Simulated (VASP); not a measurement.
Wanted: the native input for a VASP 6.6.1 run.

- Task: single point
- Functional: HSE06
- Potentials or basis: VASP PAW PBE potentials, release 64 (Ga_d, P, N)
- Cutoff: 520 eV
- k mesh: 1 × 1 × 1, shifted
- Occupations: fermi-dirac, width 0.05 eV
- Spin: no spin polarisation
- Dipole correction: no
- Grid for exact exchange (PRECFOCK): Fast
- Further INCAR settings: LREAL = Auto; ALGO = Normal; EDIFF = 1e-06; NBANDS = 326; ISYM = -1
- Share of exact exchange: 0.25
- Screening parameter: 0.2079 1/Å

Crystal: Ga4P3N.

```
Ga P N
1.0
    10.40336    0.00000    0.00000
     0.00000   10.40336    0.00000
     0.00000    0.00000   10.40336
Ga P N
32 24 8
Direct
  0.01680 0.98732 0.97906
  0.01794 0.01911 0.52754
  0.01780 0.47833 0.97806
  0.98397 0.48494 0.52494
  0.49158 0.00468 0.96712
  0.48300 0.98819 0.52269
  0.51738 0.48534 0.97634
  0.49834 0.49983 0.50700
  0.25128 0.24386 0.96415
  0.23577 0.23200 0.52340
  0.23629 0.76662 0.98044
  0.26671 0.76750 0.52632
  0.73778 0.26211 0.98198
  0.76748 0.26280 0.52342
  0.72731 0.76662 0.97597
  0.75389 0.74968 0.50621
  0.25175 0.00260 0.24621
  0.25172 0.00628 0.75246
  0.25056 0.50123 0.24990
  0.23570 0.48538 0.76462
  0.75165 0.00428 0.25008
  0.73294 0.98664 0.76529
  0.75413 0.50494 0.24278
  0.75273 0.47067 0.75238
  0.00035 0.24731 0.24400
  0.01310 0.25490 0.74176
  0.00023 0.74636 0.25232
  0.01728 0.76539 0.76598
  0.49801 0.24637 0.25250
  0.49826 0.24609 0.77543
  0.49721 0.74924 0.24218
  0.49362 0.77694 0.75131
  0.12946 0.12514 0.10950
  0.12445 0.62376 0.11288
  0.12593 0.62538 0.63431
  0.61964 0.12417 0.11124
  0.62176 0.12545 0.63615
  0.62370 0.62520 0.11115
  0.62544 0.62550 0.63888
  0.37536 0.37030 0.11002
  0.37155 0.36689 0.63808
  0.37390 0.87988 0.11013
  0.87639 0.37383 0.11308
  0.87451 0.87354 0.11347
  0.87931 0.88076 0.63707
  0.37000 0.12099 0.38641
  0.37397 0.63158 0.38206
  0.37374 0.62740 0.87003
  0.88150 0.12864 0.38664
  0.87721 0.12541 0.86742
  0.87689 0.61827 0.38294
  0.87591 0.62184 0.87094
  0.12137 0.36990 0.38573
  0.12917 0.88056 0.38670
  0.63195 0.37556 0.37954
  0.61976 0.87553 0.38018
  0.13050 0.12590 0.64264
  0.37062 0.88630 0.64260
  0.88057 0.36821 0.63921
  0.37036 0.12203 0.86334
  0.12615 0.36217 0.86230
  0.13463 0.88479 0.86488
  0.62592 0.36733 0.86756
  0.60959 0.88207 0.86702
```

These files were run (other wordings do the same):

POSCAR

```
Ga4P3N
1.0
   10.4033600000      0.0000000000      0.0000000000
    0.0000000000     10.4033600000      0.0000000000
    0.0000000000      0.0000000000     10.4033600000
Ga P N
32 24 8
Direct
    0.0167960000      0.9873220000      0.9790650000
    0.0179430000      0.0191100000      0.5275400000
    0.0177980000      0.4783260000      0.9780620000
    0.9839670000      0.4849400000      0.5249430000
    0.4915830000      0.0046750000      0.9671170000
    0.4829990000      0.9881860000      0.5226930000
    0.5173810000      0.4853440000      0.9763390000
    0.4983420000      0.4998290000      0.5070020000
    0.2512780000      0.2438640000      0.9641470000
    0.2357700000      0.2319950000      0.5233950000
    0.2362870000      0.7666200000      0.9804370000
    0.2667060000      0.7675030000      0.5263230000
    0.7377830000      0.2621140000      0.9819810000
    0.7674850000      0.2628030000      0.5234230000
    0.7273130000      0.7666180000      0.9759690000
    0.7538870000      0.7496810000      0.5062130000
    0.2517480000      0.0025950000      0.2462050000
    0.2517190000      0.0062850000      0.7524620000
    0.2505600000      0.5012280000      0.2499040000
    0.2356980000      0.4853810000      0.7646210000
    0.7516510000      0.0042780000      0.2500780000
    0.7329370000      0.9866380000      0.7652940000
    0.7541310000      0.5049400000      0.2427810000
    0.7527310000      0.4706720000      0.7523840000
    0.0003520000      0.2473120000      0.2440000000
    0.0130980000      0.2549040000      0.7417590000
    0.0002280000      0.7463610000      0.2523200000
    0.0172830000      0.7653940000      0.7659780000
    0.4980150000      0.2463710000      0.2525050000
    0.4982590000      0.2460860000      0.7754350000
    0.4972140000      0.7492400000      0.2421760000
    0.4936160000      0.7769360000      0.7513050000
    0.1294650000      0.1251400000      0.1095000000
    0.1244550000      0.6237570000      0.1128750000
    0.1259250000      0.6253840000      0.6343100000
    0.6196430000      0.1241720000      0.1112450000
    0.6217620000      0.1254530000      0.6361540000
    0.6236990000      0.6252040000      0.1111510000
    0.6254360000      0.6254950000      0.6388830000
    0.3753590000      0.3703030000      0.1100240000
    0.3715470000      0.3668930000      0.6380820000
    0.3739050000      0.8798840000      0.1101300000
    0.8763920000      0.3738290000      0.1130770000
    0.8745110000      0.8735390000      0.1134720000
    0.8793060000      0.8807620000      0.6370680000
    0.3700040000      0.1209910000      0.3864080000
    0.3739710000      0.6315820000      0.3820640000
    0.3737450000      0.6274050000      0.8700340000
    0.8814990000      0.1286360000      0.3866420000
    0.8772150000      0.1254130000      0.8674180000
    0.8768860000      0.6182660000      0.3829420000
    0.8759150000      0.6218350000      0.8709350000
    0.1213710000      0.3699020000      0.3857280000
    0.1291720000      0.8805610000      0.3866950000
    0.6319460000      0.3755630000      0.3795360000
    0.6197560000      0.8755310000      0.3801770000
    0.1304970000      0.1259030000      0.6426360000
    0.3706250000      0.8862960000      0.6425990000
    0.8805730000      0.3682110000      0.6392050000
    0.3703580000      0.1220260000      0.8633380000
    0.1261470000      0.3621740000      0.8622950000
    0.1346280000      0.8847870000      0.8648830000
    0.6259200000      0.3673310000      0.8675600000
    0.6095890000      0.8820700000      0.8670200000
```

INCAR.step1

```
SYSTEM = Ga4P3N
PREC = Accurate
ENCUT = 520
EDIFF = 1E-5
ISMEAR = -1
SIGMA = 0.05
LREAL = Auto
LASPH = .TRUE.
NELM = 120
ALGO = Normal
ISIF = 2
LWAVE = .TRUE.
LCHARG = .FALSE.
NBANDS = 326
GGA = PE
ISYM = -1
GGA_COMPAT = .FALSE.
KPAR = 1
```

INCAR.step2

```
SYSTEM = Ga4P3N
PREC = Accurate
ENCUT = 520
EDIFF = 1E-6
ISMEAR = -1
SIGMA = 0.05
LREAL = Auto
LASPH = .TRUE.
NELM = 120
ALGO = Normal
ISIF = 2
LWAVE = .FALSE.
LCHARG = .FALSE.
GGA = PE
LHFCALC = .TRUE.
HFSCREEN = 0.2079
PRECFOCK = Fast
NBANDS = 326
ISTART = 1
ISYM = -1
GGA_COMPAT = .FALSE.
KPAR = 1
```

KPOINTS

```
explicit points
1
Reciprocal
  0.25000000   0.25000000   0.25000000 1
```

Potentials or basis: VASP PAW PBE potentials, release 64 (Ga_d, P, N).

Run with:

```sh
$ cat potpaw_PBE.64/Ga_d/POTCAR potpaw_PBE.64/P/POTCAR potpaw_PBE.64/N/POTCAR > POTCAR
$ cp INCAR.step1 INCAR
$ mpirun -np 4 vasp_std > vasp.out
$ cp INCAR.step2 INCAR
$ mpirun -np 4 vasp_std > vasp.out
```

Results of the run:

```json
{"Pressure": "0.9 GPa", "Largest force": "0.050 eV/Å", "Band gap on the k mesh": "2.15 eV"}
```

Caveat: the PAW data sets were made with another functional, which shifts forces and pressure a little; a shifted mesh leaves out Γ, where band edges can lie.

It took 16 min on 4 MPI ranks on Intel(R) Xeon(R) 6975P-C (Granite Rapids) (shared host), peak memory 0.91 GiB a rank.
